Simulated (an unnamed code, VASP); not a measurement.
## Two plane-wave programs on AlMoW3

File INCAR:

```
SYSTEM = AlMoW3
PREC = Accurate
ENCUT = 520
EDIFF = 1E-6
ISMEAR = 0
SIGMA = 0.2
LREAL = .FALSE.
LASPH = .TRUE.
NELM = 80
ALGO = Fast
ISIF = 2
LWAVE = .FALSE.
LCHARG = .FALSE.
GGA = PE
NBANDS = 70
```

File KPOINTS:

```
regular mesh
0
G
  6 4 4
  0 0 0
```

The input POSCAR:

```
AlMoW3
1.0
    3.2694747843      0.0000000000      0.0000000000
    0.0000000000      6.5389495686      0.0000000000
    0.0000000000      0.0000000000      8.1742000661
Al Mo W
2 2 6
Direct
    0.5000000000      0.2500000000      0.3849961960
    0.5000000000      0.7500000000      0.3849961960
    0.5000000000      0.2500000000      0.7262785109
    0.5000000000      0.7500000000      0.7262785109
    0.5000000000      0.2500000000      0.0416597528
    0.5000000000      0.7500000000      0.0416597528
    0.0000000000      0.5000000000      0.2001997133
    0.0000000000      0.0000000000      0.2001997133
    0.0000000000      0.0000000000      0.5687325069
    0.0000000000      0.5000000000      0.5687325069
```

Input for the unnamed code:

```yaml
crystal:
  lattice:
    - [3.2694747843, 0.0, 0.0]
    - [0.0, 6.5389495686, 0.0]
    - [0.0, 0.0, 8.1742000661]
  atoms:
    - { symbol: Al, position: [0.5, 0.25, 0.384996196] }
    - { symbol: Al, position: [0.5, 0.75, 0.384996196] }
    - { symbol: Mo, position: [0.5, 0.25, 0.7262785109] }
    - { symbol: Mo, position: [0.5, 0.75, 0.7262785109] }
    - { symbol: W, position: [0.5, 0.25, 0.0416597528] }
    - { symbol: W, position: [0.5, 0.75, 0.0416597528] }
    - { symbol: W, position: [0.0, 0.5, 0.2001997133] }
    - { symbol: W, position: [0.0, 0.0, 0.2001997133] }
    - { symbol: W, position: [0.0, 0.0, 0.5687325069] }
    - { symbol: W, position: [0.0, 0.5, 0.5687325069] }
basis:
  ecutwfc: 420
kpoints:
  mp_grid: { grid: [6, 4, 4] }
hamiltonian:
  xc: pbe
scf:
  occupations: { method: gaussian, width: 0.2 }
  lower_state_search: "off"
output:
  forces: true
  stress: true
  eigenvalues: true
```

Alike in both runs: task single point; functional PBE; k mesh 6 × 4 × 4; occupations gaussian, width 0.2 eV; no spin polarisation.

|  | VASP | unnamed code |
| --- | --- | --- |
| version | VASP 6.6.1 | unnamed code |
| potentials or method | VASP PAW PBE potentials, release 64 (Al, Mo_sv, W_sv) | scalar-relativistic, plane waves, PAW |
| plane-wave cutoff (eV) | 520 | 420 |
| valence electrons in the cell | 118 | 118 |

```csv
,VASP,unnamed code,unnamed code less VASP
gap on the k mesh at the Fermi level (eV),none,none,-
pressure (GPa),0.4,0.1,-0.35
"traceless stress, the component that is largest in VASP (GPa)",0.32,0.29,-0.028
rms of the force components (eV/Å),0.058,0.048,-0.0100
```

Atom by atom the forces differ by 0.012 eV/Å (rms over components). A gap of «none» marks a metal or a gap that the smearing closes. With one functional, cell and mesh, what is left measures potentials, basis and numerics.

Spin-orbit coupling is off throughout.

Run times:

|  | unnamed code | VASP |
| --- | --- | --- |
| wall time | 64 s | not given |
| run on | 1 thread | 1 core |
| processor | Arm Neoverse N1 | Intel Xeon 8259CL |
| launch command | `dft run input.yaml --threads 1 --pin off --max-ram 2560MiB --backend cpu --events-out ev --progress --plain --runs-dir out` | `mpirun -np 1 vasp_std > vasp.out` |

Each time is that of a single run on a host shared with other jobs, which can slow it. A time includes anything else that the run computed. The unnamed code was a development build.
